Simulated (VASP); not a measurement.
Hf2Mg:

```
Mg Hf
1.0
     4.34496    0.00000    0.00000
    -2.17248    3.76285    0.00000
     0.00000    0.00000    3.43023
Mg Hf
1 2
Direct
  0.00000 0.00000 0.00000
  0.33333 0.66667 0.50000
  0.66667 0.33333 0.50000
```

```yaml
Program: VASP 6.6.1
Task: relaxation of cell and atoms
Functional: PBE
Potentials_or_basis: VASP PAW PBE potentials, release 64 (Mg, Hf_pv)
Cutoff: 600 eV
k_mesh: 6 × 6 × 6
Occupations: gaussian, width 0.1 eV
Spin: no spin polarisation
```

At the start: pressure 21.9 GPa; volume 18.69 Å³/atom.

Task: Where does the relaxation end?

Result: Over 8 steps the energy falls by 705.7 meV/atom and the volume is 21.93 Å³/atom (+17.3 %); space group P6/mmm (No. 191, to 0.1 Å) before and after.

The path:
```
step  energy change (eV)  largest force (eV/Å)  pressure (GPa)  volume (Å³)
   1              0.0000                0.0000           21.90        56.08
   2             -1.6705                0.0000           -9.43        77.93
   3             -1.8233                0.0000           -4.89        71.56
   4             -2.1128                0.0000           -0.54        66.19
   5             -2.1162                0.0000            0.05        65.69
   6             -2.1165                0.0000            0.29        65.50
   7             -2.1164                0.0000            0.45        65.38
   8             -2.1171                0.0000           -0.06        65.78
```

Final structure:
```cif
data_structure
_symmetry_space_group_name_H-M 'P 1'
_symmetry_Int_Tables_number 1
_cell_length_a 5.0622
_cell_length_b 5.0622
_cell_length_c 2.9643
_cell_angle_alpha 90.000
_cell_angle_beta 90.000
_cell_angle_gamma 120.000
_cell_volume 65.78
loop_
_atom_site_label
_atom_site_type_symbol
_atom_site_fract_x
_atom_site_fract_y
_atom_site_fract_z
_atom_site_occupancy
Mg1 Mg 0.00000 0.00000 0.00000 1
Hf1 Hf 0.33333 0.66667 0.50000 1
Hf2 Hf 0.66667 0.33333 0.50000 1
```

Caveat: the volume moved by over 15 % at a fixed basis, so the end points are rough.

Cost: the PBE cell relaxation behind this (3 atoms in its input) needed 3.3 min of wall time on one MPI rank of Intel Xeon 8481C. Launch command: `mpirun -np 1 vasp_std > vasp.out`. The host was shared with other jobs.
